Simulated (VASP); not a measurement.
# Fe (Im-3m) in VASP: a series of runs

Fe is run at these levels: PBE; tasks: single point, relaxation of cell and atoms.

All numbers are computed with VASP 6.6.1; they aren't measurements. Logs are shortened: lines on timing, memory, paths and dates and some standing lists are left out, and cuts for length are marked.

**1. The cell of the first run**

The structure is cubic, space group Im-3m (No. 229). The conventional cell has a = 2.759 Å, b = 2.759 Å, c = 2.759 Å, α = 90.00°, β = 90.00°, γ = 90.00°. Within 3.2 Å of Fe (site symmetry m-3m) lie 14 Fe at 2.39 to 2.76 Å.

**2. Single point, PBE**

Contents of INCAR:

```
PREC = Accurate ; ENCUT = 600
EDIFF = 1E-6 ; ISMEAR = 0
SIGMA = 0.1 ; LREAL = False
LASPH = True ; NELM = 120
ALGO = Normal ; ISIF = 2
LWAVE = False ; LCHARG = True
GGA = PE ; LELF = True
LVHAR = True ; NBANDS = 10
GGA_COMPAT = False
```

Contents of KPOINTS:

```
Automatic mesh
0
Gamma
  10 10 10
```

Contents of POSCAR:

```
Fe
1.0
   -1.3793069714      1.3793069714      1.3793069714
    1.3793069714     -1.3793069714      1.3793069714
    1.3793069714      1.3793069714     -1.3793069714
Fe
1
Direct
    0.0000000000      0.0000000000      0.0000000000
```

Potentials or basis: VASP PAW PBE potentials, release 64 (Fe).

Started as:

```bash
> cat potpaw_PBE.64/Fe/POTCAR > POTCAR
> mpirun -np 1 vasp_std > vasp.out
```

OUTCAR:

```text
PREC = Accurate
   ENCUT = 600
   EDIFF = 1E-6
   ISMEAR = 0
   LREAL = False
   LASPH = True
   NELM = 120
   ISIF = 2
   GGA = PE

 ion  position               nearest neighbor table
   1  0.000  0.000  0.000-

  LATTYP: Found a body centered cubic cell.
 ALAT       =     2.7586139428

  Lattice vectors:

 A1 = (  -1.3793069714,   1.3793069714,   1.3793069714)
 A2 = (   1.3793069714,  -1.3793069714,   1.3793069714)
 A3 = (   1.3793069714,   1.3793069714,  -1.3793069714)

Analysis of symmetry for initial positions (statically):
=====================================================================
 Subroutine PRICEL returns:
 Original cell was already a primitive cell.

 Routine SETGRP: Setting up the symmetry group for a
 body centered cubic supercell.

 Subroutine GETGRP returns: Found 48 space group operations
 (whereof 48 operations were pure point group operations)
 out of a pool of 48 trial point group operations.

The static configuration has the point symmetry O_h .

Analysis of symmetry for dynamics (positions and initial velocities):
=====================================================================
 Subroutine PRICEL returns:
 Original cell was already a primitive cell.

 Routine SETGRP: Setting up the symmetry group for a
 body centered cubic supercell.

 Subroutine GETGRP returns: Found 48 space group operations
 (whereof 48 operations were pure point group operations)
 out of a pool of 48 trial point group operations.

The dynamic configuration has the point symmetry O_h .

 Subroutine INISYM returns: Found 48 space group operations
 (whereof 48 operations are pure point group operations),
 and found     1 'primitive' translations

----------------------------------------------------------------------------------------

                                     Primitive cell

  volume of cell :      10.4965

  direct lattice vectors                    reciprocal lattice vectors
    -1.379306971  1.379306971  1.379306971     0.000000000  0.362500887  0.362500887
     1.379306971 -1.379306971  1.379306971     0.362500887  0.000000000  0.362500887
     1.379306971  1.379306971 -1.379306971     0.362500887  0.362500887  0.000000000

  length of vectors
     2.389029754  2.389029754  2.389029754     0.512653670  0.512653670  0.512653670

  position of ions in fractional coordinates (direct lattice)
     0.000000000  0.000000000  0.000000000

  ion indices of the primitive-cell ions
   primitive index   ion index
                 1           1

----------------------------------------------------------------------------------------

 KPOINTS: Automatic mesh

Automatic generation of k-mesh.
 Grid dimensions read from file:
 generate k-points for:   10   10   10

 Generating k-lattice:

  Cartesian coordinates                     Fractional coordinates (reciprocal lattice)
     0.000000000  0.036250089  0.036250089     0.100000000  0.000000000  0.000000000
     0.036250089  0.000000000  0.036250089     0.000000000  0.100000000  0.000000000
     0.036250089  0.036250089  0.000000000     0.000000000  0.000000000  0.100000000

  Length of vectors
     0.051265367  0.051265367  0.051265367

  Shift w.r.t. Gamma in fractional coordinates (k-lattice)
     0.000000000  0.000000000  0.000000000

 Subroutine IBZKPT returns following result:
 ===========================================

 Found     47 irreducible k-points:

 Following reciprocal coordinates:
            Coordinates               Weight
  0.000000  0.000000  0.000000      1.000000
  0.100000  0.000000  0.000000     12.000000
  0.200000  0.000000  0.000000     12.000000
  0.300000  0.000000  0.000000     12.000000
  0.400000  0.000000  0.000000     12.000000
  0.500000  0.000000  0.000000      6.000000
[... 16 lines left out ...]
  0.300000  0.300000  0.100000      8.000000
 -0.300000  0.300000  0.100000     24.000000
 [... further k-points ...]
   k-points           NKPTS =     47   k-points in BZ     NKDIM =     47   number of bands    NBANDS=     10
   number of dos      NEDOS =    301   number of ions     NIONS =      1
   total plane-waves  NPLWV =   8000
   dimension x,y,z NGX =    20 NGY =   20 NGZ =   20
   dimension x,y,z NGXF=    40 NGYF=   40 NGZF=   40
   ions per type =               1
   NGX,Y,Z   is equivalent  to a cutoff of  13.92, 13.92, 13.92 a.u.
   NGXF,Y,Z  is equivalent  to a cutoff of  27.83, 27.83, 27.83 a.u.
 SYSTEM =  unknown system
   PREC   = accura    normal or accurate (medium, high low for compatibility)
   ISTART =      0    job   : 0-new  1-cont  2-samecut
   ICHARG =      2    charge: 1-file 2-atom 10-const
   ISPIN  =      1    spin polarized calculation?
   LNONCOLLINEAR =      F non collinear calculations
   LSORBIT =      F    spin-orbit coupling
   LASPH  =      T    aspherical Exc in radial PAW
   ENCUT  =  600.0 eV  44.10 Ry    6.64 a.u.   4.77  4.77  4.77*2*pi/ulx,y,z
   NELM   =    120;   NELMIN=  2; NELMDL= -5     # of ELM steps
   EDIFF  = 0.1E-05   stopping-criterion for ELM
   LREAL  =      F    real-space projection
   EDIFFG = 0.1E-04   stopping-criterion for IOM
   NSW    =      0    number of steps for IOM
   IBRION =     -1    ionic relax: 0-MD 1-quasi-New 2-CG
   NFREE  =      0    steps in history (QN), initial steepest desc. (CG)
   ISIF   =      2    stress and relaxation
   ISYM   =      2    0-nonsym 1-usesym 2-fastsym
   POTIM  = 0.5000    time-step for ionic-motion
   TEBEG  =    0.0;   TEEND  =   0.0 temperature during run
   PSTRESS=    0.0 pullay stress
   NELECT =       8.0000    total number of electrons
   NUPDOWN=      -1.0000    fix difference up-down
   EMIN   =  10.00;   EMAX   =-10.00  energy-range for DOS
   EFERMI =   0.00;   METHOD = LEGACY
   ISMEAR =     0;   SIGMA  =   0.10  broadening in eV -4-tet -1-fermi 0-gaus
   EFERMI_NEDOS =   21; number of points for ismear=-14 and -15
   IALGO  =     38    algorithm
   IMIX   =      4    mixing-type and parameters
     AMIX     =   0.40;   BMIX     =  1.00
     AMIX_MAG =   1.60;   BMIX_MAG =  1.00
  volume/ion in A,a.u.               =      10.50        70.83
  Fermi-wavevector in a.u.,A,eV,Ry     =   1.495400  2.825895 30.425616  2.236220
  Thomas-Fermi vector in A             =   2.607549
   LORBIT       =      0    0 simple, 1 ext, 2 COOP (PROOUT), +10 PAW based schemes
   GGA     = PE    functional components
   LHFCALC =     F    Hartree Fock is set to
   AEXX    =    0.0000 exact exchange contribution
   IVDW    =     0    specifies the selected vdW correction
   LEPSILON=     F    determine dielectric tensor
   LRPA    =     F    only Hartree local field effects (RPA)
 non-spin polarized calculation
 Gauss-broadening in eV      SIGMA  =   0.10
  energy-cutoff  :      600.00
  volume of cell :       10.50
 maximum number of plane-waves:       370
   NGX =  9   NGY =  9   NGZ =  9

 number of electron       7.9999995 magnetization

 Free energy of the ion-electron system (eV)
  ---------------------------------------------------
  ext. energy  EPLUGINS =         0.00000000
  ---------------------------------------------------
  free energy    TOTEN  =        -7.77028089 eV

  energy without entropy =       -7.75246709  energy(sigma->0) =       -7.76137399

 E-fermi :   6.7139     XC(G=0): -13.6140

 val. band max:        6.7076684638   @ k =   0.3000   0.1000   0.1000
 cond. band min:       6.7187270898   @ k =   0.2000   0.2000   0.1000
 fundamental gap:      0.0110586260
 Fermi energy:         6.7138714362

 k-point     1 :       0.0000    0.0000    0.0000
  band No.  band energies     occupation
      1      -2.1627      2.00000
      2       4.9378      2.00000
      3       4.9378      2.00000
      4       4.9378      2.00000
      5       6.6751      1.41612
      6       6.6751      1.41610
      7      32.3793      0.00000
      8      32.3793      0.00000
      9      32.3793      0.00000
     10      38.1534      0.00000

 k-point     2 :       0.1000    0.0000    0.0000
  band No.  band energies     occupation
      1      -1.7250      2.00000
      2       4.8038      2.00000
      3       4.9152      2.00000
      4       5.1919      2.00000
      5       6.5459      1.98248
      6       6.6868      1.29832
      7      30.1983      0.00000
      8      31.7985      0.00000
      9      32.2415      0.00000
     10      37.3412      0.00000

 k-point     3 :       0.2000    0.0000    0.0000
  band No.  band energies     occupation
      1      -0.5157      2.00000
      2       4.4640      2.00000
      3       4.7800      2.00000
      4       5.8933      2.00000
      5       6.3923      1.99999
      6       6.7287      0.83353
      7      25.9461      0.00000
      8      29.8905      0.00000
      9      31.9697      0.00000
     10      34.3165      0.00000

 k-point     4 :       0.3000    0.0000    0.0000
  band No.  band energies     occupation
      1       0.9895      2.00000
      2       4.0640      2.00000
      3       4.8238      2.00000
      4       6.4710      1.99941
      5       6.8050      0.19766
      6       6.8484      0.05706
      7      21.3297      0.00000
      8      27.7597      0.00000
      9      31.3203      0.00000
     10      31.7379      0.00000
[... 222 lines left out ...]
 k-point    22 :      -0.2000    0.2000    0.1000
  band No.  band energies     occupation
      1      -0.1319      2.00000
      2       4.6947      2.00000
      3       4.8436      2.00000
      4       5.8287      2.00000
      5       5.8992      2.00000
      6       7.0018      0.00005
      7      26.1425      0.00000
      8      29.1771      0.00000
      9      29.9545      0.00000
     10      33.6438      0.00000

 k-point    23 :       0.3000    0.3000    0.1000
  band No.  band energies     occupation
      1       3.2181      2.00000
      2       3.9473      2.00000
      3       3.9473      2.00000
      4       6.9211      0.00339
      5       6.9211      0.00339
      6      14.6939      0.00000
      7      14.6939      0.00000
      8      17.3857      0.00000
      9      22.7835      0.00000
     10      40.6533      0.00000

 k-point    24 :      -0.3000    0.3000    0.1000
  band No.  band energies     occupation
      1       1.3132      2.00000
      2       4.3288      2.00000
      3       4.6147      2.00000
      4       6.1041      2.00000
      5       6.7919      0.26980
      6       7.2268      0.00000
      7      21.6171      0.00000
      8      27.2591      0.00000
      9      28.1865      0.00000
     10      34.6608      0.00000

 [... further k-points ...]

------------------------ aborting loop because EDIFF is reached ----------------------------------------

  FORCE on cell =-STRESS in cart. coord.  units (eV):
  Direction    XX          YY          ZZ          XY          YZ          ZX
  --------------------------------------------------------------------------------------
  -------------------------------------------------------------------------------------
  Total       -0.0387973     -0.0387973     -0.0387973     -0.0000000      0.0000000      0.0000000
  in kB       -5.9220126     -5.9220126     -5.9220126     -0.0000000      0.0000000      0.0000000
  external PRESSURE =      -5.9220126 kB  Pullay stress =       0.0000000 kB

 VOLUME and BASIS-vectors are now :
 -----------------------------------------------------------------------------
  energy-cutoff  :      600.00
  volume of cell :       10.50
      direct lattice vectors                 reciprocal lattice vectors
    -1.379306971  1.379306971  1.379306971     0.000000000  0.362500887  0.362500887
     1.379306971 -1.379306971  1.379306971     0.362500887  0.000000000  0.362500887
     1.379306971  1.379306971 -1.379306971     0.362500887  0.362500887  0.000000000

 POSITION                                       TOTAL-FORCE (eV/Angst)
 -----------------------------------------------------------------------------------
      0.00000      0.00000      0.00000         0.000000     -0.000000      0.000000
 -----------------------------------------------------------------------------------
    total drift:                                0.000000     -0.000000      0.000000

  FREE ENERGIE OF THE ION-ELECTRON SYSTEM (eV)
  ---------------------------------------------------
  free  energy   TOTEN  =        -7.7702808877 eV

  energy  without entropy=       -7.7524670856  energy(sigma->0) =       -7.76137399
```

Run time: 5.8 s. Hardware: 1 thread of Intel Xeon 8481C, shared host; peak memory 0.12 GiB.

Results:

* Free energy: -7.7703 eV
* Pressure: -0.6 GPa
* Band gap on the k mesh: zero (bands 4 and 5 overlap by 1.88 eV)

Levels at points of the mesh, in eV from the Fermi level:
```
           k point  band 1  band 2  band 3  band 4  band 5  band 6  band 7  band 8
(0.00, 0.00, 0.00)   -8.88   -1.78   -1.78   -1.78   -0.04   -0.04   25.67   25.67
(0.50, 0.00, 0.00)   -4.89   -3.07   -0.06    0.21    0.51    1.36    8.57   19.02
(0.50, 0.50, 0.50)   -4.65   -4.65    1.04    1.04    1.04   10.60   10.60   10.60
```

Caveat: the run has no spin polarisation.

**3. Relaxation of cell and atoms, PBE**

Contents of INCAR:

```
SYSTEM = Fe
  PREC = Accurate
  ENCUT = 600
  EDIFF = 1E-7
  ISMEAR = 0
  SIGMA = 0.1
  LREAL = .FALSE.
  LASPH = .TRUE.
  NELM = 120
  ALGO = Normal
  ISIF = 3
  LWAVE = .FALSE.
  LCHARG = .FALSE.
  GGA = PE
  IBRION = 2
  NSW = 100
  EDIFFG = -0.002
  GGA_COMPAT = .FALSE.
  NELMIN = 4
```

Contents of KPOINTS:

```
Automatic mesh
0
G
  22 22 22
  0 0 0
```

POSCAR is that of step 2.

Potentials or basis: VASP PAW PBE potentials, release 64 (Fe).

Started as:

```bash
> cat potpaw_PBE.64/Fe/POTCAR > POTCAR
> mpirun -np 1 vasp_std > vasp.out
```

Wall time 69 s (1 thread of Intel Xeon 8481C, shared host); peak memory 0.16 GiB.

The run converged. Its results:

| Item | Value |
| --- | --- |
| Free energy | -7.7720 eV |
| Relaxed volume | 10.47 Å³/atom |
| Relaxed cell | a = 2.387 Å, b = 2.387 Å, c = 2.387 Å, α = 109.47°, β = 109.47°, γ = 109.47° |
| Space group after relaxing (to 0.1 Å) | Im-3m (No. 229) |
| Energy gained by relaxing | 0.1 meV/atom |
| Ionic steps | 3 |
| Pressure after relaxing | 0.0 GPa |
| Band gap on the k mesh | zero (bands 4 and 5 overlap by 2.11 eV) |

Final structure:
```cif
data_structure
_symmetry_space_group_name_H-M 'P 1'
_symmetry_Int_Tables_number 1
_cell_length_a 2.3868
_cell_length_b 2.3868
_cell_length_c 2.3868
_cell_angle_alpha 109.471
_cell_angle_beta 109.471
_cell_angle_gamma 109.471
_cell_volume 10.47
loop_
_atom_site_label
_atom_site_type_symbol
_atom_site_fract_x
_atom_site_fract_y
_atom_site_fract_z
_atom_site_occupancy
Fe1 Fe 0.00000 0.00000 0.00000 1
```

Levels at points of the mesh, in eV from the Fermi level:
| k point | band 2 | band 3 | band 4 | band 5 | band 6 | band 7 |
| --- | --- | --- | --- | --- | --- | --- |
| (0.00, 0.00, 0.00) | -1.80 | -1.80 | -1.80 | -0.05 | -0.05 | 25.68 |
| (0.50, 0.00, 0.00) | -3.11 | -0.07 | 0.20 | 0.49 | 1.35 | 8.58 |
| (0.50, 0.50, 0.50) | -4.68 | 1.03 | 1.03 | 1.03 | 10.60 | 10.60 |

Caveat: the run has no spin polarisation. Spin polarisation is off, so any magnetic state and its effect on volume and gap are missing.

(Continued in part 2 of 2.)
